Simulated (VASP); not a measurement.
# BAs (P6/mmm) in VASP: single point with PBE

Aim: the single point of BAs with PBE.

Everything below comes from runs of VASP 6.6.1. Logs are shortened: lines on timing, memory, paths and dates and some standing lists are left out, and cuts for length are marked.

**1. The cell of the first run**

It takes space group P6/mmm (No. 191, hexagonal). Conventional cell: a = 2.681 Å, b = 2.681 Å, c = 4.286 Å, α = 90.00°, β = 90.00°, γ = 120.00°. Within 2.8 Å of B (site symmetry 6/mmm) lie 2 As at 2.14 Å and 6 B at 2.68 Å. As (site symmetry 6/mmm) has 2 B at 2.14 Å and 6 As at 2.68 Å within 2.8 Å.

The cell was generated, and may not be a known phase.

**2. Single point, PBE**

The input, INCAR:

```
SYSTEM = BAs
PREC = Accurate ; ENCUT = 560
EDIFF = 1E-6 ; ISMEAR = 0
SIGMA = 0.2 ; LREAL = .FALSE.
LASPH = .TRUE. ; NELM = 120
ALGO = Normal ; ISIF = 2
LWAVE = .FALSE. ; LCHARG = .TRUE.
GGA = PE ; LELF = .TRUE.
LVHAR = .TRUE. ; NBANDS = 16
GGA_COMPAT = .FALSE.
```

The input, KPOINTS:

```
regular mesh
0
G
  8 8 4
  0 0 0
```

The input, POSCAR:

```
BAs
1.0
    2.6807862312      0.0000000027      0.0000000000
   -1.3403931180      2.3216289769      0.0000000000
    0.0000000000      0.0000000000      4.2862648416
B As
1 1
Direct
    0.0000000000      0.0000000000      0.0000000000
    0.0000000000      0.0000000000      0.5000000000
```

Potentials or basis: VASP PAW PBE potentials, release 64 (B, As_d).

Command:

```console
cat potpaw_PBE.64/B/POTCAR potpaw_PBE.64/As_d/POTCAR > POTCAR
mpirun -np 1 vasp_std > vasp.out
```

OUTCAR:

```text
SYSTEM = BAs
   PREC = Accurate
   ENCUT = 560
   EDIFF = 1E-6
   ISMEAR = 0
   LREAL = .FALSE.
   LASPH = .TRUE.
   NELM = 120
   ISIF = 2
   GGA = PE

 ion  position               nearest neighbor table
   1  0.000  0.000  0.000-   2 2.14   2 2.14
   2  0.000  0.000  0.500-   1 2.14   1 2.14

  LATTYP: Found a hexagonal cell.
 ALAT       =     2.6807862312
 C/A-ratio  =     1.5988834886

  Lattice vectors:

 A1 = (   2.6807862312,   0.0000000027,   0.0000000000)
 A2 = (  -1.3403931180,   2.3216289769,   0.0000000000)
 A3 = (   0.0000000000,   0.0000000000,   4.2862648416)

Analysis of symmetry for initial positions (statically):
=====================================================================
 Subroutine PRICEL returns:
 Original cell was already a primitive cell.

 Routine SETGRP: Setting up the symmetry group for a
 hexagonal supercell.

 Subroutine GETGRP returns: Found 24 space group operations
 (whereof 24 operations were pure point group operations)
 out of a pool of 24 trial point group operations.

The static configuration has the point symmetry D_6h.

Analysis of symmetry for dynamics (positions and initial velocities):
=====================================================================
 Subroutine PRICEL returns:
 Original cell was already a primitive cell.

 Routine SETGRP: Setting up the symmetry group for a
 hexagonal supercell.

 Subroutine GETGRP returns: Found 24 space group operations
 (whereof 24 operations were pure point group operations)
 out of a pool of 24 trial point group operations.

The dynamic configuration has the point symmetry D_6h.

 Subroutine INISYM returns: Found 24 space group operations
 (whereof 24 operations are pure point group operations),
 and found     1 'primitive' translations

----------------------------------------------------------------------------------------

                                     Primitive cell

  volume of cell :      26.6768

  direct lattice vectors                    reciprocal lattice vectors
     2.680786231  0.000000003  0.000000000     0.373024894  0.215366023  0.000000000
    -1.340393118  2.321628977  0.000000000    -0.000000000  0.430732046  0.000000000
     0.000000000  0.000000000  4.286264842     0.000000000  0.000000000  0.233303362

  length of vectors
     2.680786231  2.680786231  4.286264842     0.430732046  0.430732046  0.233303362

  position of ions in fractional coordinates (direct lattice)
     0.000000000  0.000000000  0.000000000
     0.000000000  0.000000000  0.500000000

  ion indices of the primitive-cell ions
   primitive index   ion index
                 1           1
                 2           2

----------------------------------------------------------------------------------------

 KPOINTS: regular mesh

Automatic generation of k-mesh.
 Grid dimensions read from file:
 generate k-points for:    8    8    4

 Generating k-lattice:

  Cartesian coordinates                     Fractional coordinates (reciprocal lattice)
     0.046628112  0.026920753  0.000000000     0.125000000  0.000000000  0.000000000
    -0.000000000  0.053841506  0.000000000     0.000000000  0.125000000  0.000000000
     0.000000000  0.000000000  0.058325841     0.000000000  0.000000000  0.250000000

  Length of vectors
     0.053841506  0.053841506  0.058325841

  Shift w.r.t. Gamma in fractional coordinates (k-lattice)
     0.000000000  0.000000000  0.000000000

 Subroutine IBZKPT returns following result:
 ===========================================

 Found     30 irreducible k-points:

 Following reciprocal coordinates:
            Coordinates               Weight
  0.000000  0.000000  0.000000      1.000000
  0.125000 -0.000000  0.000000      6.000000
  0.250000 -0.000000  0.000000      6.000000
  0.375000 -0.000000  0.000000      6.000000
  0.500000 -0.000000  0.000000      3.000000
  0.125000  0.125000  0.000000      6.000000
[... 16 lines left out ...]
  0.250000 -0.000000  0.500000      6.000000
  0.375000 -0.000000  0.500000      6.000000
 [... further k-points ...]
   k-points           NKPTS =     30   k-points in BZ     NKDIM =     30   number of bands    NBANDS=     16
   number of dos      NEDOS =    301   number of ions     NIONS =      2
   total plane-waves  NPLWV =  20736
   dimension x,y,z NGX =    24 NGY =   24 NGZ =   36
   dimension x,y,z NGXF=    48 NGYF=   48 NGZF=   72
   ions per type =               1   1
   NGX,Y,Z   is equivalent  to a cutoff of  14.88, 14.88, 13.96 a.u.
   NGXF,Y,Z  is equivalent  to a cutoff of  29.77, 29.77, 27.93 a.u.
 SYSTEM =  BAs
   PREC   = accura    normal or accurate (medium, high low for compatibility)
   ISTART =      0    job   : 0-new  1-cont  2-samecut
   ICHARG =      2    charge: 1-file 2-atom 10-const
   ISPIN  =      1    spin polarized calculation?
   LNONCOLLINEAR =      F non collinear calculations
   LSORBIT =      F    spin-orbit coupling
   LASPH  =      T    aspherical Exc in radial PAW
   ENCUT  =  560.0 eV  41.16 Ry    6.42 a.u.   5.17  5.17  8.27*2*pi/ulx,y,z
   NELM   =    120;   NELMIN=  2; NELMDL= -5     # of ELM steps
   EDIFF  = 0.1E-05   stopping-criterion for ELM
   LREAL  =      F    real-space projection
   EDIFFG = 0.1E-04   stopping-criterion for IOM
   NSW    =      0    number of steps for IOM
   IBRION =     -1    ionic relax: 0-MD 1-quasi-New 2-CG
   NFREE  =      0    steps in history (QN), initial steepest desc. (CG)
   ISIF   =      2    stress and relaxation
   ISYM   =      2    0-nonsym 1-usesym 2-fastsym
   POTIM  = 0.5000    time-step for ionic-motion
   TEBEG  =    0.0;   TEEND  =   0.0 temperature during run
   PSTRESS=    0.0 pullay stress
   NELECT =      18.0000    total number of electrons
   NUPDOWN=      -1.0000    fix difference up-down
   EMIN   =  10.00;   EMAX   =-10.00  energy-range for DOS
   EFERMI =   0.00;   METHOD = LEGACY
   ISMEAR =     0;   SIGMA  =   0.20  broadening in eV -4-tet -1-fermi 0-gaus
   EFERMI_NEDOS =   21; number of points for ismear=-14 and -15
   IALGO  =     38    algorithm
   IMIX   =      4    mixing-type and parameters
     AMIX     =   0.40;   BMIX     =  1.00
     AMIX_MAG =   1.60;   BMIX_MAG =  1.00
  volume/ion in A,a.u.               =      13.34        90.01
  Fermi-wavevector in a.u.,A,eV,Ry     =   1.435889  2.713438 28.052199  2.061778
  Thomas-Fermi vector in A             =   2.555138
   LORBIT       =      0    0 simple, 1 ext, 2 COOP (PROOUT), +10 PAW based schemes
   GGA     = PE    functional components
   LHFCALC =     F    Hartree Fock is set to
   AEXX    =    0.0000 exact exchange contribution
   IVDW    =     0    specifies the selected vdW correction
   LEPSILON=     F    determine dielectric tensor
   LRPA    =     F    only Hartree local field effects (RPA)
 non-spin polarized calculation
 Gauss-broadening in eV      SIGMA  =   0.20
  energy-cutoff  :      560.00
  volume of cell :       26.68
 maximum number of plane-waves:       818
 NGX is ok and might be reduce to    24

 number of electron      17.9999992 magnetization

 Free energy of the ion-electron system (eV)
  ---------------------------------------------------
  ext. energy  EPLUGINS =         0.00000000
  ---------------------------------------------------
  free energy    TOTEN  =        -8.63801334 eV

  energy without entropy =       -8.61817539  energy(sigma->0) =       -8.62809437

 E-fermi :   5.3345     XC(G=0): -11.6333

 val. band max:        5.1802694431   @ k =   0.3750   0.2500   0.5000
 cond. band min:       5.3664496780   @ k =   0.2500   0.1250   0.5000
 fundamental gap:      0.1861802349
 Fermi energy:         5.3344962526

 k-point     1 :       0.0000    0.0000    0.0000
  band No.  band energies     occupation
      1     -31.2690      2.00000
      2     -31.2690      2.00000
      3     -31.1752      2.00000
      4     -31.1161      2.00000
      5     -31.1161      2.00000
      6     -10.9502      2.00000
[... 8 lines left out ...]
     15      19.8800      0.00000
     16      19.8800      0.00000

 k-point     2 :       0.1250   -0.0000    0.0000
  band No.  band energies     occupation
      1     -31.2713      2.00000
      2     -31.2543      2.00000
      3     -31.1659      2.00000
      4     -31.1232      2.00000
      5     -31.1178      2.00000
      6     -10.5361      2.00000
[... 8 lines left out ...]
     15      20.6137      0.00000
     16      20.9179      0.00000

 k-point     3 :       0.2500   -0.0000    0.0000
  band No.  band energies     occupation
      1     -31.2795      2.00000
      2     -31.2187      2.00000
      3     -31.1414      2.00000
      4     -31.1403      2.00000
      5     -31.1219      2.00000
      6      -9.3032      2.00000
[... 8 lines left out ...]
     15      18.1410      0.00000
     16      22.7797      0.00000

 k-point     4 :       0.3750   -0.0000    0.0000
  band No.  band energies     occupation
      1     -31.2895      2.00000
      2     -31.1829      2.00000
      3     -31.1572      2.00000
      4     -31.1259      2.00000
      5     -31.1154      2.00000
      6      -7.3252      2.00000
[... 8 lines left out ...]
     15      18.1155      0.00000
     16      21.6246      0.00000
[... 324 lines left out ...]
 k-point    22 :       0.1250   -0.0000    0.5000
  band No.  band energies     occupation
      1     -31.2713      2.00000
      2     -31.2543      2.00000
      3     -31.1661      2.00000
      4     -31.1234      2.00000
      5     -31.1179      2.00000
      6     -10.0707      2.00000
[... 8 lines left out ...]
     15      21.3663      0.00000
     16      22.2025      0.00000

 k-point    23 :       0.2500   -0.0000    0.5000
  band No.  band energies     occupation
      1     -31.2795      2.00000
      2     -31.2187      2.00000
      3     -31.1416      2.00000
      4     -31.1405      2.00000
      5     -31.1220      2.00000
      6      -8.8318      2.00000
[... 8 lines left out ...]
     15      19.2254      0.00000
     16      20.7016      0.00000

 k-point    24 :       0.3750   -0.0000    0.5000
  band No.  band energies     occupation
      1     -31.2896      2.00000
      2     -31.1829      2.00000
      3     -31.1576      2.00000
      4     -31.1261      2.00000
      5     -31.1157      2.00000
      6      -6.8530      2.00000
[... 8 lines left out ...]
     15      17.7099      0.00000
     16      18.1853      0.00000

 [... further k-points ...]
[... 5 lines left out ...]
  --------------------------------------------------------------------------------------
  -------------------------------------------------------------------------------------
  Total        0.0030766      0.0030766      0.0168081     -0.0000000     -0.0000000      0.0000000
  in kB        0.1847794      0.1847794      1.0094725     -0.0000000     -0.0000000      0.0000000
  external PRESSURE =       0.4596771 kB  Pullay stress =       0.0000000 kB

 VOLUME and BASIS-vectors are now :
 -----------------------------------------------------------------------------
  energy-cutoff  :      560.00
  volume of cell :       26.68
      direct lattice vectors                 reciprocal lattice vectors
     2.680786231  0.000000003  0.000000000     0.373024894  0.215366023  0.000000000
    -1.340393118  2.321628977  0.000000000    -0.000000000  0.430732046  0.000000000
     0.000000000  0.000000000  4.286264842     0.000000000  0.000000000  0.233303362

 POSITION                                       TOTAL-FORCE (eV/Angst)
 -----------------------------------------------------------------------------------
      0.00000      0.00000      0.00000         0.000000      0.000000      0.000000
      0.00000      0.00000      2.14313         0.000000      0.000000      0.000000
 -----------------------------------------------------------------------------------
    total drift:                                0.000000     -0.000000      0.000000

  FREE ENERGIE OF THE ION-ELECTRON SYSTEM (eV)
  ---------------------------------------------------
  free  energy   TOTEN  =        -8.6380133443 eV

  energy  without entropy=       -8.6181753864  energy(sigma->0) =       -8.62809437
```

Wall time 12 s (1 thread of Intel Xeon Platinum 8259CL at 2.50GHz (Skylake/Cascade Lake), shared host); peak memory 0.16 GiB.

Results:

| Quantity | Value |
| --- | --- |
| Free energy | -8.6380 eV |
| Pressure | 0.0 GPa |
| Band gap on the k mesh | zero (bands 9 and 10 overlap by 8.31 eV) |

Caveat: the k points lie up to 0.37 Å⁻¹ apart, too coarse for converged energies and pressures of a metal.

The gap in the log of VASP goes by the Fermi energy; the results here count the filled bands.